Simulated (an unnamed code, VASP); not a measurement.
# One calculation of Sr, two programs

The input INCAR:

```
SYSTEM = Sr
PREC     = Accurate       ! precision mode
ENCUT    = 500            ! plane-wave cutoff, eV
EDIFF    = 1E-6           ! SCF threshold, eV
ISMEAR   = 1              ! smearing method
SIGMA    = 0.6            ! smearing width, eV
LREAL    = .False.        ! projectors in reciprocal space
LASPH    = .True.         ! aspherical terms in the spheres
NELM     = 120            ! most SCF steps
ALGO     = Normal         ! electronic algorithm
ISIF     = 2              ! what is computed and relaxed
LWAVE    = .False.        ! write WAVECAR
LCHARG   = .False.        ! write CHGCAR
NBANDS   = 11             ! bands
GGA_COMPAT= .False.
```

KPOINTS

```
regular mesh
0
Gamma
  9 9 9
  0 0 0
```

Contents of POSCAR:

```
Sr
1.0
    0.0000000000      2.9028949114      2.9028949114
    2.9028949114      0.0000000000      2.9028949114
    2.9028949114      2.9028949114      0.0000000000
Sr
1
Direct
    0.0000000000      0.0000000000      0.0000000000
```

Input for the unnamed code:

```yaml
crystal:
  lattice:
    - [0.0, 2.9028949114, 2.9028949114]
    - [2.9028949114, 0.0, 2.9028949114]
    - [2.9028949114, 2.9028949114, 0.0]
  atoms:
    - { symbol: Sr, position: [0.0, 0.0, 0.0] }
hamiltonian:
  xc: lda
  pseudopotentials:
    kind: paw
    paw:
      Sr: "pseudopotentials/Sr.paw"
basis:
  ecutwfc: 420
  fft_grid_basis: typed
kpoints:
  mp_grid: { grid: [9, 9, 9], shift: [0, 0, 0] }
magnetization:
  spin_polarized: false
scf:
  occupations: { method: cold, width: 0.6 }
  lower_state_search: "off"
output:
  stress: true
```

Alike in both runs: task single point; functional LDA; k mesh 9 × 9 × 9; no spin polarisation.

|  | VASP | unnamed code |
| --- | --- | --- |
| version | VASP 6.6.1 | unnamed code |
| potentials or method | VASP PAW LDA potentials, release 64 (Sr_sv), cutoff 500 eV | plane waves (420 eV) with PAW, scalar-relativistic |
| occupations | methfessel-paxton of order 1, width 0.6 eV | cold, width 0.6 eV |
| valence electrons in the cell | 10 | 10 |

The unnamed code gave:

| Quantity | Value |
| --- | --- |
| pressure (GPa) | 0.0 |

Estimate VASP's values.

pressure (GPa): -0.1.

LDA's correlation is that of Perdew and Zunger in VASP and of Perdew and Wang (1992) in the unnamed code.

Cost of the runs:

|  | unnamed code | VASP |
| --- | --- | --- |
| wall time | 0.64 s | not given |
| run on | 2 threads | 1 core |
| processor | Arm Neoverse V1 | Intel Xeon 8259CL |
| launch command | `dft run input.yaml --threads 2 --pin off --max-ram 5120MiB --backend cpu --events-out ev --progress --plain --runs-dir out` | `mpirun -np 1 vasp_std > vasp.out` |

Each run was timed once on a host shared with other jobs, which can slow it. A time includes anything else that the run computed. The unnamed code was a development build.
